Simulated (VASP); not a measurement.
# Pb (Fm-3m) in VASP: a series of runs

Pb is run at these levels: PBE; tasks: electric field gradients.

Program: VASP 6.6.1. These are calculated values, not measurements. Logs are shortened: lines on timing, memory, paths and dates and some standing lists are left out, and cuts for length are marked.

## (1) The cell of the first run

Symmetry: Fm-3m, No. 225, cubic system. The conventional cell has a = 4.939 Å, b = 4.939 Å, c = 4.939 Å, α = 90.00°, β = 90.00°, γ = 90.00°. Pb (site symmetry m-3m) has 12 Pb at 3.49 Å within 4.6 Å.

## (2) Electric field gradients, PBE (30.12 Å³/atom)

File INCAR:

```
PREC = Accurate
ENCUT = 520
EDIFF = 1E-8
ISMEAR = -1
SIGMA = 0.05
LREAL = F
LASPH = T
NELM = 100
ALGO = Normal
ISIF = 2
LWAVE = F
LCHARG = F
GGA = PE
LEFG = T
NBANDS = 13
```

File KPOINTS:

```
regular mesh
0
Gamma
  13 13 13
```

File POSCAR:

```
Pb
1.0
    0.0000000000      2.4694619209      2.4694619209
    2.4694619209      0.0000000000      2.4694619209
    2.4694619209      2.4694619209      0.0000000000
Pb
1
Direct
    0.0000000000      0.0000000000      0.0000000000
```

Potentials or basis: VASP PAW PBE potentials, release 64 (Pb_d).

Launch:

```console
$ cat potpaw_PBE.64/Pb_d/POTCAR > POTCAR
$ mpirun -np 1 vasp_std > vasp.out
```

OUTCAR:

```text
PREC = Accurate
   ENCUT = 520
   EDIFF = 1E-8
   ISMEAR = -1
   LREAL = F
   LASPH = T
   NELM = 100
   ISIF = 2
   GGA = PE

 ion  position               nearest neighbor table
   1  0.000  0.000  0.000-

  LATTYP: Found a face centered cubic cell.
 ALAT       =     4.9389238418

  Lattice vectors:

 A1 = (   0.0000000000,   2.4694619209,   2.4694619209)
 A2 = (   2.4694619209,   0.0000000000,   2.4694619209)
 A3 = (   2.4694619209,   2.4694619209,   0.0000000000)

Analysis of symmetry for initial positions (statically):
=====================================================================
 Subroutine PRICEL returns:
 Original cell was already a primitive cell.

 Routine SETGRP: Setting up the symmetry group for a
 face centered cubic supercell.

 Subroutine GETGRP returns: Found 48 space group operations
 (whereof 48 operations were pure point group operations)
 out of a pool of 48 trial point group operations.

The static configuration has the point symmetry O_h .

Analysis of symmetry for dynamics (positions and initial velocities):
=====================================================================
 Subroutine PRICEL returns:
 Original cell was already a primitive cell.

 Routine SETGRP: Setting up the symmetry group for a
 face centered cubic supercell.

 Subroutine GETGRP returns: Found 48 space group operations
 (whereof 48 operations were pure point group operations)
 out of a pool of 48 trial point group operations.

The dynamic configuration has the point symmetry O_h .

 Subroutine INISYM returns: Found 48 space group operations
 (whereof 48 operations are pure point group operations),
 and found     1 'primitive' translations

----------------------------------------------------------------------------------------

                                     Primitive cell

  volume of cell :      30.1188

  direct lattice vectors                    reciprocal lattice vectors
     0.000000000  2.469461921  2.469461921    -0.202473258  0.202473258  0.202473258
     2.469461921  0.000000000  2.469461921     0.202473258 -0.202473258  0.202473258
     2.469461921  2.469461921  0.000000000     0.202473258  0.202473258 -0.202473258

  length of vectors
     3.492346540  3.492346540  3.492346540     0.350693970  0.350693970  0.350693970

  position of ions in fractional coordinates (direct lattice)
     0.000000000  0.000000000  0.000000000

  ion indices of the primitive-cell ions
   primitive index   ion index
                 1           1

----------------------------------------------------------------------------------------

 KPOINTS: regular mesh

Automatic generation of k-mesh.
 Grid dimensions read from file:
 generate k-points for:   13   13   13

 Generating k-lattice:

  Cartesian coordinates                     Fractional coordinates (reciprocal lattice)
    -0.015574866  0.015574866  0.015574866     0.076923077  0.000000000  0.000000000
     0.015574866 -0.015574866  0.015574866     0.000000000  0.076923077  0.000000000
     0.015574866  0.015574866 -0.015574866     0.000000000  0.000000000  0.076923077

  Length of vectors
     0.026976459  0.026976459  0.026976459

  Shift w.r.t. Gamma in fractional coordinates (k-lattice)
     0.000000000  0.000000000  0.000000000

 Subroutine IBZKPT returns following result:
 ===========================================

 Found     84 irreducible k-points:

 Following reciprocal coordinates:
            Coordinates               Weight
  0.000000  0.000000  0.000000      1.000000
  0.076923  0.000000  0.000000      8.000000
  0.153846  0.000000  0.000000      8.000000
  0.230769  0.000000  0.000000      8.000000
  0.307692  0.000000  0.000000      8.000000
  0.384615  0.000000  0.000000      8.000000
[... 16 lines left out ...]
  0.384615  0.153846  0.000000     24.000000
  0.461538  0.153846  0.000000     24.000000
 [... further k-points ...]
   k-points           NKPTS =     84   k-points in BZ     NKDIM =     84   number of bands    NBANDS=     13
   number of dos      NEDOS =    301   number of ions     NIONS =      1
   total plane-waves  NPLWV =  21952
   dimension x,y,z NGX =    28 NGY =   28 NGZ =   28
   dimension x,y,z NGXF=    56 NGYF=   56 NGZF=   56
   ions per type =               1
   NGX,Y,Z   is equivalent  to a cutoff of  13.33, 13.33, 13.33 a.u.
   NGXF,Y,Z  is equivalent  to a cutoff of  26.66, 26.66, 26.66 a.u.
 SYSTEM =  unknown system
   PREC   = accura    normal or accurate (medium, high low for compatibility)
   ISTART =      0    job   : 0-new  1-cont  2-samecut
   ICHARG =      2    charge: 1-file 2-atom 10-const
   ISPIN  =      1    spin polarized calculation?
   LNONCOLLINEAR =      F non collinear calculations
   LSORBIT =      F    spin-orbit coupling
   LASPH  =      T    aspherical Exc in radial PAW
   ENCUT  =  520.0 eV  38.22 Ry    6.18 a.u.   6.49  6.49  6.49*2*pi/ulx,y,z
   NELM   =    100;   NELMIN=  2; NELMDL= -5     # of ELM steps
   EDIFF  = 0.1E-07   stopping-criterion for ELM
   LREAL  =      F    real-space projection
   EDIFFG = 0.1E-06   stopping-criterion for IOM
   NSW    =      0    number of steps for IOM
   IBRION =     -1    ionic relax: 0-MD 1-quasi-New 2-CG
   NFREE  =      0    steps in history (QN), initial steepest desc. (CG)
   ISIF   =      2    stress and relaxation
   ISYM   =      2    0-nonsym 1-usesym 2-fastsym
   POTIM  = 0.5000    time-step for ionic-motion
   TEBEG  =    0.0;   TEEND  =   0.0 temperature during run
   PSTRESS=    0.0 pullay stress
   NELECT =      14.0000    total number of electrons
   NUPDOWN=      -1.0000    fix difference up-down
   EMIN   =  10.00;   EMAX   =-10.00  energy-range for DOS
   EFERMI =   0.00;   METHOD = LEGACY
   ISMEAR =    -1;   SIGMA  =   0.05  broadening in eV -4-tet -1-fermi 0-gaus
   EFERMI_NEDOS =   21; number of points for ismear=-14 and -15
   IALGO  =     38    algorithm
   IMIX   =      4    mixing-type and parameters
     AMIX     =   0.40;   BMIX     =  1.00
     AMIX_MAG =   1.60;   BMIX_MAG =  1.00
  volume/ion in A,a.u.               =      30.12       203.25
  Fermi-wavevector in a.u.,A,eV,Ry     =   1.268154  2.396463 21.881072  1.608213
  Thomas-Fermi vector in A             =   2.401263
   LORBIT       =      0    0 simple, 1 ext, 2 COOP (PROOUT), +10 PAW based schemes
   GGA     = PE    functional components
   LHFCALC =     F    Hartree Fock is set to
   AEXX    =    0.0000 exact exchange contribution
   IVDW    =     0    specifies the selected vdW correction
   LEPSILON=     F    determine dielectric tensor
   LRPA    =     F    only Hartree local field effects (RPA)
 non-spin polarized calculation
  energy-cutoff  :      520.00
  volume of cell :       30.12
 maximum number of plane-waves:       869
 NGX is ok and might be reduce to    28
   NGX = 13   NGY = 13   NGZ = 13

 number of electron      13.9999999 magnetization

 Free energy of the ion-electron system (eV)
  ---------------------------------------------------
  ext. energy  EPLUGINS =         0.00000000
  ---------------------------------------------------
  free energy    TOTEN  =        -3.54879154 eV

  energy without entropy =       -3.54383539  energy(sigma->0) =       -3.54631347

 E-fermi :   7.4415     XC(G=0): -10.2171

 val. band max:        7.4129985265   @ k =  -0.2308   0.1538   0.0000
 cond. band min:       7.4904950485   @ k =   0.3846   0.2308   0.0769
 fundamental gap:      0.0774965219
 Fermi energy:         7.4415346248

 k-point     1 :       0.0000    0.0000    0.0000
  band No.  band energies     occupation
      1      -9.7195      2.00000
      2      -9.7195      2.00000
      3      -9.7195      2.00000
      4      -9.5770      2.00000
      5      -9.5770      2.00000
      6      -4.4423      2.00000
      7      14.8298      0.00000
      8      14.8298      0.00000
      9      14.8298      0.00000
     10      17.1250      0.00000
     11      18.7853      0.00000
     12      19.8922      0.00000
     13      19.8922      0.00000

 k-point     2 :       0.0769    0.0000    0.0000
  band No.  band energies     occupation
      1      -9.7196      2.00000
      2      -9.7107      2.00000
      3      -9.7107      2.00000
      4      -9.5775      2.00000
      5      -9.5775      2.00000
      6      -4.3275      2.00000
      7      13.4728      0.00000
      8      14.6860      0.00000
      9      14.6860      0.00000
     10      16.8795      0.00000
     11      19.3642      0.00000
[... 339 lines left out ...]
 k-point    24 :       0.4615    0.1538    0.0000
  band No.  band energies     occupation
      1      -9.7539      2.00000
      2      -9.6843      2.00000
      3      -9.6458      2.00000
      4      -9.5180      2.00000
      5      -9.4369      2.00000
      6      -1.0573      2.00000
      7       4.4802      2.00000
      8      10.6250      0.00000
      9      11.7359      0.00000
     10      15.0574      0.00000
     11      19.6197      0.00000
     12      20.5392      0.00000
     13      21.1469      0.00000

 [... further k-points ...]
[... 5 lines left out ...]
  --------------------------------------------------------------------------------------
  -------------------------------------------------------------------------------------
  Total        0.5058416      0.5058416      0.5058416      0.0000000     -0.0000000      0.0000000
  in kB       26.9084176     26.9084176     26.9084176      0.0000000     -0.0000000      0.0000000
  external PRESSURE =      26.9084176 kB  Pullay stress =       0.0000000 kB

 VOLUME and BASIS-vectors are now :
 -----------------------------------------------------------------------------
  energy-cutoff  :      520.00
  volume of cell :       30.12
      direct lattice vectors                 reciprocal lattice vectors
     0.000000000  2.469461921  2.469461921    -0.202473258  0.202473258  0.202473258
     2.469461921  0.000000000  2.469461921     0.202473258 -0.202473258  0.202473258
     2.469461921  2.469461921  0.000000000     0.202473258  0.202473258 -0.202473258

 POSITION                                       TOTAL-FORCE (eV/Angst)
 -----------------------------------------------------------------------------------
      0.00000      0.00000      0.00000         0.000000      0.000000      0.000000
 -----------------------------------------------------------------------------------
    total drift:                               -0.000000     -0.000000     -0.000000

  FREE ENERGIE OF THE ION-ELECTRON SYSTEM (eV)
  ---------------------------------------------------
  free  energy   TOTEN  =        -3.5487915431 eV

  energy  without entropy=       -3.5438353907  energy(sigma->0) =       -3.54631347

 Electric field gradients (V/A^2)
---------------------------------------------------------------------
 ion       V_xx      V_yy      V_zz      V_xy      V_xz      V_yz
---------------------------------------------------------------------
   1       0.000    -0.000    -0.000     0.001     0.001     0.001
---------------------------------------------------------------------

 Electric field gradients after diagonalization (V/A^2)
 (convention: |V_zz| > |V_xx| > |V_yy|)
----------------------------------------------------------------------
 ion       V_xx      V_yy      V_zz     asymmetry (V_yy - V_xx)/ V_zz
----------------------------------------------------------------------
   1      -0.001    -0.001     0.002       0.000
----------------------------------------------------------------------

           NMR quadrupolar parameters

 Cq : quadrupolar parameter    Cq=e*Q*V_zz/h
 eta: asymmetry parameters     (V_yy - V_xx)/ V_zz
 Q  : nuclear electric quadrupole moment in mb (millibarn)
----------------------------------------------------------------------
 ion       Cq(MHz)       eta       Q (mb)
----------------------------------------------------------------------
   1       0.000       0.000       1.000
----------------------------------------------------------------------
```

It took 16 s on 1 thread of Intel Xeon 6975P-C (Granite Rapids), shared host; peak memory 0.18 GiB.

Results:

- Free energy: -3.5488 eV
- Pressure: 2.7 GPa
- Band gap on the k mesh: zero (bands 7 and 8 overlap by 9.15 eV)
- Largest electric field gradient by atom: under 0.05 V/Å² on every atom

Caveat: spin-orbit coupling is left out, which moves the levels of the heavy elements.

## (3) Electric field gradients, PBE (31.06 Å³/atom)

This run uses another cell than the first one, of 31.06 Å³/atom.

File INCAR:

```
ALGO     = Normal         # electronic algorithm
EDIFF    = 1E-8           # SCF threshold, eV
ENCUT    = 520            # plane-wave cutoff, eV
GGA      = PE             # functional
ISIF     = 2              # what is computed and relaxed
ISMEAR   = -1             # smearing method
LASPH    = True           # aspherical terms in the spheres
LCHARG   = False          # write CHGCAR
LEFG     = True         
LREAL    = False          # projectors in reciprocal space
LWAVE    = False          # write WAVECAR
NBANDS   = 13             # bands
NELM     = 80             # most SCF steps
PREC     = Accurate       # precision mode
SIGMA    = 0.05           # smearing width, eV
```

File KPOINTS:

```
k-points
0
Gamma
  13 13 13
```

File POSCAR:

```
Pb
1.0
    0.0000000000      2.4950158670      2.4950158670
    2.4950158670      0.0000000000      2.4950158670
    2.4950158670      2.4950158670      0.0000000000
Pb
1
Direct
    0.0000000000      0.0000000000      0.0000000000
```

Potentials or basis: VASP PAW PBE potentials, release 64 (Pb_d).

Launch:

```console
$ cat potpaw_PBE.64/Pb_d/POTCAR > POTCAR
$ mpirun -np 1 vasp_std > vasp.out
```

OUTCAR:

```text
EDIFF = 1E-8
   ENCUT = 520
   GGA = PE
   ISIF = 2
   ISMEAR = -1
   LASPH = True
   LREAL = False
   NELM = 80
   PREC = Accurate

 ion  position               nearest neighbor table
   1  0.000  0.000  0.000-

  LATTYP: Found a face centered cubic cell.
 ALAT       =     4.9900317340

  Lattice vectors:

 A1 = (   0.0000000000,   2.4950158670,   2.4950158670)
 A2 = (   2.4950158670,   0.0000000000,   2.4950158670)
 A3 = (   2.4950158670,   2.4950158670,   0.0000000000)

Analysis of symmetry for initial positions (statically):
=====================================================================
 Subroutine PRICEL returns:
 Original cell was already a primitive cell.

 Routine SETGRP: Setting up the symmetry group for a
 face centered cubic supercell.

[... 563 lines left out ...]
  in kB       12.0669992     12.0669992     12.0669992      0.0000000      0.0000000      0.0000000
  external PRESSURE =      12.0669992 kB  Pullay stress =       0.0000000 kB

 VOLUME and BASIS-vectors are now :
 -----------------------------------------------------------------------------
  energy-cutoff  :      520.00
  volume of cell :       31.06
      direct lattice vectors                 reciprocal lattice vectors
     0.000000000  2.495015867  2.495015867    -0.200399527  0.200399527  0.200399527
     2.495015867  0.000000000  2.495015867     0.200399527 -0.200399527  0.200399527
     2.495015867  2.495015867  0.000000000     0.200399527  0.200399527 -0.200399527

 POSITION                                       TOTAL-FORCE (eV/Angst)
 -----------------------------------------------------------------------------------
      0.00000      0.00000      0.00000         0.000000      0.000000      0.000000
 -----------------------------------------------------------------------------------
    total drift:                               -0.000000     -0.000000     -0.000000

  FREE ENERGIE OF THE ION-ELECTRON SYSTEM (eV)
  ---------------------------------------------------
  free  energy   TOTEN  =        -3.5606283608 eV

  energy  without entropy=       -3.5553668316  energy(sigma->0) =       -3.55799760

 Electric field gradients (V/A^2)
---------------------------------------------------------------------
 ion       V_xx      V_yy      V_zz      V_xy      V_xz      V_yz
---------------------------------------------------------------------
   1       0.000     0.000     0.000     0.001     0.001     0.001
---------------------------------------------------------------------

 Electric field gradients after diagonalization (V/A^2)
 (convention: |V_zz| > |V_xx| > |V_yy|)
----------------------------------------------------------------------
 ion       V_xx      V_yy      V_zz     asymmetry (V_yy - V_xx)/ V_zz
----------------------------------------------------------------------
   1      -0.001    -0.001     0.001       0.000
----------------------------------------------------------------------

           NMR quadrupolar parameters

 Cq : quadrupolar parameter    Cq=e*Q*V_zz/h
 eta: asymmetry parameters     (V_yy - V_xx)/ V_zz
 Q  : nuclear electric quadrupole moment in mb (millibarn)
----------------------------------------------------------------------
 ion       Cq(MHz)       eta       Q (mb)
----------------------------------------------------------------------
   1       0.000       0.000       1.000
----------------------------------------------------------------------
```

OSZICAR:

```text
N       E                     dE             d eps       ncg     rms          rms(c)
DAV:   1     0.105391493668E+03    0.10539E+03   -0.71466E+03  2217   0.127E+03
DAV:   2     0.153040766144E+01   -0.10386E+03   -0.10056E+03  2259   0.305E+02
DAV:   3    -0.345058528033E+01   -0.49810E+01   -0.49654E+01  2682   0.726E+01
DAV:   4    -0.356625231391E+01   -0.11567E+00   -0.11564E+00  2704   0.118E+01
DAV:   5    -0.357122956585E+01   -0.49773E-02   -0.49770E-02  3091   0.228E+00    0.506E-01
DAV:   6    -0.356260999515E+01    0.86196E-02   -0.12567E-02  2779   0.194E+00    0.255E-01
DAV:   7    -0.356065720326E+01    0.19528E-02   -0.54565E-03  2889   0.120E+00    0.893E-02
DAV:   8    -0.356063119067E+01    0.26013E-04   -0.41003E-04  2874   0.321E-01    0.992E-03
DAV:   9    -0.356062910052E+01    0.20902E-05   -0.10267E-05  3195   0.534E-02    0.472E-03
DAV:  10    -0.356062829980E+01    0.80072E-06   -0.88643E-07  2659   0.913E-03    0.323E-04
DAV:  11    -0.356062833974E+01   -0.39941E-07   -0.34970E-08  2815   0.265E-03    0.110E-04
DAV:  12    -0.356062835235E+01   -0.12612E-07   -0.21277E-09  1807   0.768E-04    0.314E-05
DAV:  13    -0.356062836078E+01   -0.84303E-08   -0.52582E-10  1712   0.389E-04
   1 F= -.35606284E+01 E0= -.35579976E+01  d E =-.526153E-02
```

Wall time 15 s (1 thread of Intel Xeon 6975P-C (Granite Rapids), shared host); peak memory 0.17 GiB.

What came out:

- Free energy: -3.5606 eV
- Pressure: 1.2 GPa
- Band gap on the k mesh: zero (bands 7 and 8 overlap by 8.85 eV)
- Largest electric field gradient by atom: under 0.05 V/Å² on every atom

Levels at points of the mesh, in eV from the Fermi level:
```tsv
k point	band 3	band 4	band 5	band 6	band 7	band 8	band 9	band 10	band 11	band 12
(0.00, 0.00, 0.00)	-17.12	-16.99	-16.99	-11.66	7.16	7.16	7.16	9.68	10.97	12.24
```

Caveat: spin-orbit coupling is left out, which moves the levels of the heavy elements.

The gap in the log of VASP goes by the Fermi energy; the results here count the filled bands.